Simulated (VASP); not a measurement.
# BeS (F-43m) in VASP: G0W0 quasiparticle levels with r2SCAN

Aim: the G0W0 quasiparticle levels of BeS with r2SCAN.

Everything below comes from runs of VASP 6.6.1. Logs are shortened: lines on timing, memory, paths and dates and some standing lists are left out, and cuts for length are marked.

## (1) The cell of the first run

It takes space group F-43m (No. 216, cubic). Conventional cell: a = 4.869 Å, b = 4.869 Å, c = 4.869 Å, α = 90.00°, β = 90.00°, γ = 90.00°. Be (site symmetry -43m) has 4 S at 2.11 Å within 2.8 Å. Within 2.8 Å of S (site symmetry -43m) lie 4 Be at 2.11 Å.

## (2) G0W0 quasiparticle levels, r2SCAN

POSCAR reads:

```
BeS
1.0
    0.0000000000      2.4343066372      2.4343066372
    2.4343066372      0.0000000000      2.4343066372
    2.4343066372      2.4343066372      0.0000000000
Be S
1 1
Direct
    0.0000000000      0.0000000000      0.0000000000
    0.2500000000      0.2500000000      0.2500000000
```

INCAR.step1 reads:

```
SYSTEM = BeS
  PREC = Accurate
  ENCUT = 500
  EDIFF = 1E-8
  ISMEAR = 0
  SIGMA = 0.01
  LREAL = .False.
  LASPH = .True.
  NELM = 100
  ALGO = Normal
  LWAVE = .True.
  LCHARG = .False.
  METAGGA = R2SCAN
  LMIXTAU = .True.
```

INCAR.step2 reads:

```
SYSTEM = BeS
  PREC = Accurate
  ENCUT = 500
  EDIFF = 1E-8
  ISMEAR = 0
  SIGMA = 0.01
  LREAL = .False.
  LASPH = .True.
  NELM = 1
  ALGO = Exact
  LWAVE = .True.
  LCHARG = .False.
  METAGGA = R2SCAN
  LMIXTAU = .True.
  NBANDS = 162
  LOPTICS = .True.
  ISTART = 1
```

INCAR.step3 reads:

```
SYSTEM = BeS
  PREC = Accurate
  ENCUT = 500
  EDIFF = 1E-8
  ISMEAR = 0
  SIGMA = 0.01
  LREAL = .False.
  LASPH = .True.
  ALGO = EVGW0
  LWAVE = .False.
  LCHARG = .False.
  METAGGA = R2SCAN
  LMIXTAU = .True.
  NELMGW = 1
  NBANDS = 162
  ENCUTGW = 180.0
  NOMEGA = 96
  PRECFOCK = Fast
  ISTART = 1
  NBANDSGW = 12
  OMEGAMAX = 20
```

KPOINTS reads:

```
Automatic mesh
0
Gamma
  6 6 6
  0 0 0
```

Potentials or basis: VASP PAW PBE potentials, release 64 (Be_GW, S_GW).

Command:

```sh
cat potpaw_PBE.64/Be_GW/POTCAR potpaw_PBE.64/S_GW/POTCAR > POTCAR
cp INCAR.step1 INCAR
mpirun -np 1 vasp_std > vasp.out
cp INCAR.step2 INCAR
mpirun -np 1 vasp_std > vasp.out
cp INCAR.step3 INCAR
mpirun -np 1 vasp_std > vasp.out
```

OUTCAR:

```text
SYSTEM = BeS
   PREC = Accurate
   ENCUT = 500
   EDIFF = 1E-8
   ISMEAR = 0
   LREAL = .False.
   LASPH = .True.
   METAGGA = R2SCAN
   NELMGW = 1
   ENCUTGW = 180.0
   PRECFOCK = Fast
   ISTART = 1

 ion  position               nearest neighbor table
   1  0.000  0.000  0.000-   2 2.11   2 2.11   2 2.11   2 2.11
   2  0.250  0.250  0.250-   1 2.11   1 2.11   1 2.11   1 2.11

  LATTYP: Found a face centered cubic cell.
 ALAT       =     4.8686132744

  Lattice vectors:

 A1 = (   0.0000000000,   2.4343066372,   2.4343066372)
 A2 = (   2.4343066372,   0.0000000000,   2.4343066372)
 A3 = (   2.4343066372,   2.4343066372,   0.0000000000)

Analysis of symmetry for initial positions (statically):
=====================================================================
 Subroutine PRICEL returns:
 Original cell was already a primitive cell.

 Routine SETGRP: Setting up the symmetry group for a
 face centered cubic supercell.

 Subroutine GETGRP returns: Found 24 space group operations
 (whereof 24 operations were pure point group operations)
 out of a pool of 48 trial point group operations.

The static configuration has the point symmetry T_d .

Analysis of symmetry for dynamics (positions and initial velocities):
=====================================================================
 Subroutine PRICEL returns:
 Original cell was already a primitive cell.

 Routine SETGRP: Setting up the symmetry group for a
 face centered cubic supercell.

 Subroutine GETGRP returns: Found 24 space group operations
 (whereof 24 operations were pure point group operations)
 out of a pool of 48 trial point group operations.

The dynamic configuration has the point symmetry T_d .

 Subroutine INISYM returns: Found 24 space group operations
 (whereof 24 operations are pure point group operations),
 and found     1 'primitive' translations

----------------------------------------------------------------------------------------

                                     Primitive cell

  volume of cell :      28.8507

  direct lattice vectors                    reciprocal lattice vectors
     0.000000000  2.434306637  2.434306637    -0.205397296  0.205397296  0.205397296
     2.434306637  0.000000000  2.434306637     0.205397296 -0.205397296  0.205397296
     2.434306637  2.434306637  0.000000000     0.205397296  0.205397296 -0.205397296

  length of vectors
     3.442629461  3.442629461  3.442629461     0.355758552  0.355758552  0.355758552

  position of ions in fractional coordinates (direct lattice)
     0.000000000  0.000000000  0.000000000
     0.250000000  0.250000000  0.250000000

  ion indices of the primitive-cell ions
   primitive index   ion index
                 1           1
                 2           2

----------------------------------------------------------------------------------------

 KPOINTS: Automatic mesh

Automatic generation of k-mesh.
 Grid dimensions read from file:
 generate k-points for:    6    6    6

 Generating k-lattice:

  Cartesian coordinates                     Fractional coordinates (reciprocal lattice)
    -0.034232883  0.034232883  0.034232883     0.166666667  0.000000000  0.000000000
     0.034232883 -0.034232883  0.034232883     0.000000000  0.166666667  0.000000000
     0.034232883  0.034232883 -0.034232883     0.000000000  0.000000000  0.166666667

  Length of vectors
     0.059293092  0.059293092  0.059293092

  Shift w.r.t. Gamma in fractional coordinates (k-lattice)
     0.000000000  0.000000000  0.000000000

 Subroutine IBZKPT returns following result:
 ===========================================

 Found     16 irreducible k-points:

 Following reciprocal coordinates:
            Coordinates               Weight
  0.000000  0.000000  0.000000      1.000000
  0.166667  0.000000  0.000000      8.000000
  0.333333  0.000000  0.000000      8.000000
  0.500000  0.000000  0.000000      4.000000
  0.166667  0.166667  0.000000      6.000000
  0.333333  0.166667  0.000000     24.000000
[... 8 lines left out ...]
 -0.333333  0.333333  0.166667     24.000000
 -0.333333  0.500000  0.166667     12.000000
   k-points           NKPTS =     16   k-points in BZ     NKDIM =    216   number of bands    NBANDS=    162
   number of dos      NEDOS =    301   number of ions     NIONS =      2
   total plane-waves  NPLWV =  21952
   dimension x,y,z NGX =    28 NGY =   28 NGZ =   28
   dimension x,y,z NGXF=    56 NGYF=   56 NGZF=   56
   ions per type =               1   1
   NGX,Y,Z   is equivalent  to a cutoff of  13.52, 13.52, 13.52 a.u.
   NGXF,Y,Z  is equivalent  to a cutoff of  27.04, 27.04, 27.04 a.u.
 SYSTEM =  BeS
   PREC   = accura    normal or accurate (medium, high low for compatibility)
   ISTART =      1    job   : 0-new  1-cont  2-samecut
   ICHARG =      0    charge: 1-file 2-atom 10-const
   ISPIN  =      1    spin polarized calculation?
   LNONCOLLINEAR =      F non collinear calculations
   LSORBIT =      F    spin-orbit coupling
   LASPH  =      T    aspherical Exc in radial PAW
   ENCUT  =  500.0 eV  36.75 Ry    6.06 a.u.   6.28  6.28  6.28*2*pi/ulx,y,z
   NELM   =     60;   NELMIN=  2; NELMDL=  0     # of ELM steps
   EDIFF  = 0.1E-07   stopping-criterion for ELM
   LREAL  =      F    real-space projection
   EDIFFG = 0.1E-06   stopping-criterion for IOM
   NSW    =      0    number of steps for IOM
   IBRION =     -1    ionic relax: 0-MD 1-quasi-New 2-CG
   NFREE  =      0    steps in history (QN), initial steepest desc. (CG)
   ISIF   =      0    stress and relaxation
   ISYM   =      3    0-nonsym 1-usesym 2-fastsym
   POTIM  = 0.5000    time-step for ionic-motion
   TEBEG  =    0.0;   TEEND  =   0.0 temperature during run
   PSTRESS=    0.0 pullay stress
   NELECT =       8.0000    total number of electrons
   NUPDOWN=      -1.0000    fix difference up-down
   EMIN   =  10.00;   EMAX   =-10.00  energy-range for DOS
   EFERMI =   0.00;   METHOD = LEGACY
   ISMEAR =     0;   SIGMA  =   0.01  broadening in eV -4-tet -1-fermi 0-gaus
   EFERMI_NEDOS =   21; number of points for ismear=-14 and -15
   IALGO  =     38    algorithm
   IMIX   =      4    mixing-type and parameters
     AMIX     =   0.40;   BMIX     =  1.00
     AMIX_MAG =   1.60;   BMIX_MAG =  1.00
  volume/ion in A,a.u.               =      14.43        97.35
  Fermi-wavevector in a.u.,A,eV,Ry     =   1.067545  2.017368 15.505913  1.139652
  Thomas-Fermi vector in A             =   2.203165
   LORBIT       =      0    0 simple, 1 ext, 2 COOP (PROOUT), +10 PAW based schemes
   METAGGA = R2SCAN    functional components
   LHFCALC =     T    Hartree Fock is set to
   PRECFOCK=fast      Normal, Fast or Accurate (Low or Medium for compatibility)
   ENCUT4O =  -1.0   cutoff for four orbital integrals eV
   NKREDX  =     1    reduce k-point grid by
   NKREDY  =     1    reduce k-point grid by
   NKREDZ  =     1    reduce k-point grid by
   AEXX    =    1.0000 exact exchange contribution
   HFSCREEN=    0.0000 screening length (either q_TF or 0.3 A-1)
   HFSCREENC=   0.0000 screening length for correlation (either q_TF or 0.3 A-1)
   ENCUTFOCK=  -1.0 apply spherical cutoff to Coloumb kernel
   IVDW    =     0    specifies the selected vdW correction
   LEPSILON=     F    determine dielectric tensor
   LRPA    =     F    only Hartree local field effects (RPA)
   LRPAFORCE           =     F    calculate RPA forces
   ENCUTGW             = 180.0    cutoff for response function in eV
   ENCUTGWSOFT         = 144.0    soft cutoff for Coulomb kernel in GW response function in eV
   ENCUTLF             =  -1.0    cutoff for local field effects
   NELMGW              =     1    number of iterations in solving QP/BSE equation
   NELMHF              =     1    number of iterations in the inner HF iteration
   NKREDLFX            =     1    NKREDLFY  =   1   NKREDLFZ  =   1
 non-spin polarized calculation
 Gauss-broadening in eV      SIGMA  =   0.01
  energy-cutoff  :      500.00
  volume of cell :       28.85
 maximum number of plane-waves:       754
 NGX is ok and might be reduce to    28
   NGX = 13   NGY = 13   NGZ = 13
 maximum number of plane-waves:       169

 QP shifts <psi_nk| G(iteration)W_0 |psi_nk>: iteration 1
 for sc-GW calculations column KS-energies equals QP-energies in previous step
 and V_xc(KS)=  KS-energies - (<T + V_ion + V_H > + <T+V_H+V_ion>^1  + <V_x>^1)

 k-point   1 :       0.0000    0.0000    0.0000
  band No.  KS-energies  QP-energies   sigma(KS)   V_xc(KS)     V^pw_x(r,r')   Z            occupation Imag(sigma)

      1     -10.7627     -11.2072     -14.2818     -13.6644     -21.3361       0.7199       2.0000       1.4512
      2       3.4648       2.5294     -15.1124     -13.9441     -16.5363       0.8007       2.0000       0.0224
      3       3.4648       2.5294     -15.1124     -13.9441     -16.5363       0.8007       2.0000       0.0224
      4       3.4648       2.5294     -15.1124     -13.9441     -16.5363       0.8007       2.0000       0.0224
      5       9.7067      10.2230      -9.5001     -10.1369      -5.2707       0.8107       0.0000      -0.0524
      6       9.7067      10.2230      -9.5001     -10.1369      -5.2707       0.8107       0.0000      -0.0524
      7       9.7067      10.2230      -9.5001     -10.1369      -5.2707       0.8107       0.0000      -0.0524
      8      10.0610      10.1166      -9.6858      -9.7544      -5.2128       0.8105       0.0000      -0.0571
      9      16.7048      17.3011     -10.2960     -11.0609      -4.9878       0.7795       0.0000      -0.1414
     10      16.7048      17.3011     -10.2960     -11.0609      -4.9878       0.7795       0.0000      -0.1414
     11      19.2972      18.7573      -8.3732      -7.6651      -2.3007       0.7625       0.0000      -0.3728
     12      21.0409      20.5051      -8.4358      -7.7471      -2.2179       0.7781       0.0000      -0.6021

 k-point   2 :       0.1667    0.0000    0.0000
  band No.  KS-energies  QP-energies   sigma(KS)   V_xc(KS)     V^pw_x(r,r')   Z            occupation Imag(sigma)
[... 225 lines left out ...]
      1      -8.5157      -8.8239     -15.0864     -14.6654     -21.5663       0.7322       2.0000       0.9899
      2      -1.2380      -2.3745     -13.7236     -12.2220     -16.6065       0.7569       2.0000       0.0635
      3      -0.0033      -1.0801     -13.8213     -12.4313     -16.1920       0.7746       2.0000       0.0448
      4       0.2599      -0.7923     -13.5758     -12.2273     -15.7772       0.7803       2.0000       0.0406
      5       9.1162       9.3778      -9.3097      -9.6295      -5.2490       0.8182       0.0000      -0.0523
      6      10.6488      11.0654      -9.5618     -10.0768      -5.2037       0.8089       0.0000      -0.0581
      7      14.2771      14.5338      -9.7259     -10.0577      -4.3666       0.7740       0.0000      -0.1049
      8      14.6133      15.0578     -10.3577     -10.9348      -4.9729       0.7702       0.0000      -0.1039
      9      18.5291      18.9889     -10.7003     -11.3066      -4.5745       0.7583       0.0000      -0.2875
     10      19.0427      18.9160     -10.5524     -10.3831      -4.1183       0.7482       0.0000      -0.3679
     11      21.1663      21.4506     -10.5482     -10.9196      -3.9960       0.7654       0.0000      -0.4987
     12      22.8457      22.6002     -10.1801      -9.8722      -3.6480       0.7973       0.0000      -0.7575
```

It took 5.5 min on 1 thread of Intel Xeon 6975P-C (Granite Rapids), shared host; peak memory 0.77 GiB.

What came out:

- Quasiparticle gap: 4.75 eV
- Least direct quasiparticle gap: 7.54 eV
- Band gap of the starting levels on the mesh: 3.60 eV
- Least direct gap of the starting levels on the mesh: 6.24 eV

Caveat: the k points lie up to 0.37 Å⁻¹ apart; bands, screening cutoff and mesh are small and nothing is extrapolated, so the quasiparticle values aren't converged.
